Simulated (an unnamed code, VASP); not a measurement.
**One calculation of Bi, two programs**

The input INCAR:

```
  PREC = Accurate
  ENCUT = 520
  EDIFF = 1E-7
  ISMEAR = 0
  SIGMA = 0.15
  LREAL = False
  LASPH = True
  NELM = 80
  ALGO = Fast
  ISIF = 2
  LWAVE = False
  LCHARG = False
  GGA = PE
  IVDW = 12
  NBANDS = 14
```

File KPOINTS:

```
regular mesh
0
Gamma
  18 18 18
```

The input POSCAR:

```
Bi
1.0
   -2.1130554984      2.1130554984      1.8197633952
    2.1130554984     -2.1130554984      1.8197633952
    2.1130554984      2.1130554984     -1.8197633952
Bi
1
Direct
    0.0000000000      0.0000000000      0.0000000000
```

Input for the unnamed code:

```yaml
crystal:
  lattice:
    - [-2.1130554984, 2.1130554984, 1.8197633952]
    - [2.1130554984, -2.1130554984, 1.8197633952]
    - [2.1130554984, 2.1130554984, -1.8197633952]
  atoms:
    - { symbol: Bi, position: [0.0, 0.0, 0.0] }
basis:
  ecutwfc: 420
kpoints:
  mp_grid: { grid: [18, 18, 18] }
hamiltonian:
  xc: pbe
  dispersion: d3bj
scf:
  occupations: { method: gaussian, width: 0.15 }
output:
  forces: true
  stress: true
  eigenvalues: true
```

Alike in both runs: task single point; functional PBE; dispersion D3(BJ); k mesh 18 × 18 × 18; occupations gaussian, width 0.15 eV; no spin polarisation.

|  | VASP | unnamed code |
| --- | --- | --- |
| version | VASP 6.6.1 | unnamed code |
| potentials or method | VASP PAW PBE potentials, release 64 (Bi_d) | scalar-relativistic, plane waves, PAW |
| plane-wave cutoff (eV) | 520 | 420 |
| valence electrons in the cell | 15 | 15 |

```tsv
	VASP	unnamed code	unnamed code less VASP
gap on the k mesh at the Fermi level (eV)	none	none	-
pressure (GPa)	-3.4	-3.3	+0.06
traceless stress, the component that is largest in VASP (GPa)	0.11	0.12	+0.006
```

A gap of «none» marks a metal or a gap that the smearing closes.

Neither program's run includes spin-orbit coupling.

Run times:

|  | unnamed code | VASP |
| --- | --- | --- |
| wall time | 4.5 s | not given |
| run on | 1 thread | 1 core |
| processor | Intel Xeon 6975P-C (Granite Rapids) | AMD EPYC 9R45 (Zen 5) |
| launch command | `dft run input.yaml --threads 1 --pin off --max-ram 2048MiB --backend cpu --events-out ev --progress --plain --runs-dir out` | `mpirun -np 1 vasp_std > vasp.out` |

Each run was timed once on a shared host, so it is rough. A run may also have computed things that aren't shown. The unnamed code was a development build.
